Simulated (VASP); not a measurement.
Be2S3:

```
CELL_PARAMETERS angstrom
-2.64906 2.64906 3.31027
2.64906 -2.64906 3.31027
2.64906 2.64906 -3.31027
ATOMIC_POSITIONS crystal
Be 0.75000 0.25000 0.50000
Be 0.25000 0.75000 0.50000
S 0.82889 0.82889 0.00000
S 0.17111 0.17111 0.00000
S 0.50000 0.50000 0.00000
```

The cell was generated, and may not be a known phase.

```yaml
Program: VASP 6.6.1
Task: relaxation of cell and atoms
Functional: PBE
Potentials_or_basis: VASP PAW PBE potentials, release 64 (Be, S)
Cutoff: 600 eV
k_mesh: 4 × 4 × 4
Occupations: gaussian, width 0.2 eV
Spin: no spin polarisation
```

At the start: pressure -6.1 GPa; volume 18.58 Å³/atom.

Question: Where does the relaxation end?

Answer: Over 14 steps the energy falls by 919.1 meV/atom and the volume is 14.96 Å³/atom (-19.5 %); space group I4/mmm (No. 139, to 0.1 Å) before and after.

Step by step:
| step | energy change (eV) | largest force (eV/Å) | pressure (GPa) | volume (Å³) |
| --- | --- | --- | --- | --- |
| 1 | 0.0000 | 0.5777 | -6.05 | 92.92 |
| 2 | -3.5315 | 0.5332 | -10.76 | 82.11 |
| 3 | -4.0765 | 0.8992 | -8.50 | 78.42 |
| 4 | -4.2619 | 0.1413 | 0.54 | 70.56 |
| 5 | -4.3533 | 0.6999 | -4.02 | 73.69 |
| 6 | -4.3497 | 0.7629 | -4.55 | 74.13 |
| 7 | -4.4397 | 0.4482 | 2.55 | 68.84 |
| 8 | -4.4433 | 0.5126 | 1.27 | 69.66 |
| 9 | -4.4935 | 0.4255 | 1.72 | 69.75 |
| 10 | -4.5027 | 0.3003 | 2.02 | 69.79 |
| 11 | -4.5446 | 0.2682 | 0.22 | 72.03 |
| 12 | -4.5594 | 0.2048 | -1.35 | 74.27 |
| 13 | -4.5910 | 0.1114 | -0.49 | 74.60 |
| 14 | -4.5957 | 0.0605 | 0.08 | 74.78 |

Final structure:
```xyz
5
Lattice="-2.1488 2.1488 4.0488 2.1488 -2.1488 4.0488 2.1488 2.1488 -4.0488" Properties=species:S:1:pos:R:3 pbc="T T T"
Be    0.0000    2.1488    2.0244
Be    2.1488    0.0000    2.0244
S     0.0000    0.0000    6.5347
S     0.0000    0.0000    1.5628
S     0.0000    0.0000    4.0488
```

Caveat: the k points lie up to 0.41 Å⁻¹ apart in the final cell; the volume moved by over 15 % at a fixed basis, so the end points are rough; the relaxation stopped at a loose force limit of 0.08 eV/Å, so its end isn't a converged minimum.

Time and hardware: the PBE cell relaxation behind this (5 atoms in its input) needed 5.2 min on one MPI rank of AMD EPYC (Zen 3). The command was `mpirun -np 1 vasp_std > vasp.out`. The host was shared with other jobs.
